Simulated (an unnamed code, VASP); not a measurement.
Two plane-wave programs on MgH

File INCAR:

```
SYSTEM = MgH
PREC     = Accurate       ! precision mode
ENCUT    = 600            ! plane-wave cutoff, eV
EDIFF    = 1E-6           ! SCF threshold, eV
ISMEAR   = -5             ! smearing method
SIGMA    = 0.1            ! smearing width, eV
LREAL    = .False.        ! projectors in reciprocal space
LASPH    = .True.         ! aspherical terms in the spheres
NELM     = 120            ! most SCF steps
ALGO     = Normal         ! electronic algorithm
ISIF     = 2              ! what is computed and relaxed
LWAVE    = .False.        ! write WAVECAR
LCHARG   = .True.         ! write CHGCAR
GGA      = PE             ! functional
LELF     = .True.         ! ELF
LVHAR    = .True.       
NBANDS   = 8              ! bands
GGA_COMPAT= .False.
```

File KPOINTS:

```
Automatic mesh
0
Gamma
  20 20 20
  0 0 0
```

Contents of POSCAR:

```
MgH
1.0
    2.9161166288      0.0000000000      0.0000000000
    0.0000000000      2.9161166288      0.0000000000
    0.0000000000      0.0000000000      2.9161166288
Mg H
1 1
Direct
    0.0000000000      0.0000000000      0.0000000000
    0.5000000000      0.5000000000      0.5000000000
```

Input for the unnamed code:

```yaml
crystal:
  lattice:
    - [2.9161166288, 0.0, 0.0]
    - [0.0, 2.9161166288, 0.0]
    - [0.0, 0.0, 2.9161166288]
  atoms:
    - { symbol: Mg, position: [0.0, 0.0, 0.0] }
    - { symbol: H, position: [0.5, 0.5, 0.5] }
basis:
  ecutwfc: 420
kpoints:
  mp_grid: { grid: [20, 20, 20] }
hamiltonian:
  xc: pbe
scf:
  occupations: { method: tetrahedron }
output:
  forces: true
  eigenvalues: true
  stress: true
```

Alike in both runs: task single point; functional PBE; k mesh 20 × 20 × 20; occupations tetrahedron; no spin polarisation.

```csv
,VASP,unnamed code
version,VASP 6.6.1,unnamed code
potentials or method,"VASP PAW PBE potentials, release 64 (Mg, H)","scalar-relativistic, plane waves, PAW"
plane-wave cutoff (eV),600,420
valence electrons in the cell,3,11
```

|  | VASP | unnamed code | unnamed code less VASP |
| --- | --- | --- | --- |
| gap on the k mesh at the Fermi level (eV) | none | none | - |
| pressure (GPa) | -0.2 | 0.0 | +0.15 |

A gap of «none» marks a metal or a gap that the smearing closes. VASP's potentials hold 3 valence electrons a cell and the unnamed code's 11, so a difference there can come from the potentials and not from the codes. The unnamed code's warnings: band table not solved further, tetrahedron derivatives may miss energy slope.

Run times:

|  | unnamed code | VASP |
| --- | --- | --- |
| wall time | 1.9 s | not given |
| run on | 1 thread | 1 core |
| processor | Intel Xeon 6975P-C (Granite Rapids) | AMD EPYC 7R13 (Zen 3) |
| launch command | `dft run input.yaml --threads 1 --pin off --max-ram 2560MiB --backend cpu --events-out ev --progress --plain --runs-dir out` | `mpirun -np 1 vasp_std > vasp.out` |

Each time is that of a single run on a host shared with other jobs, which can slow it. A run may also have computed things that aren't shown. The unnamed code was a development build.
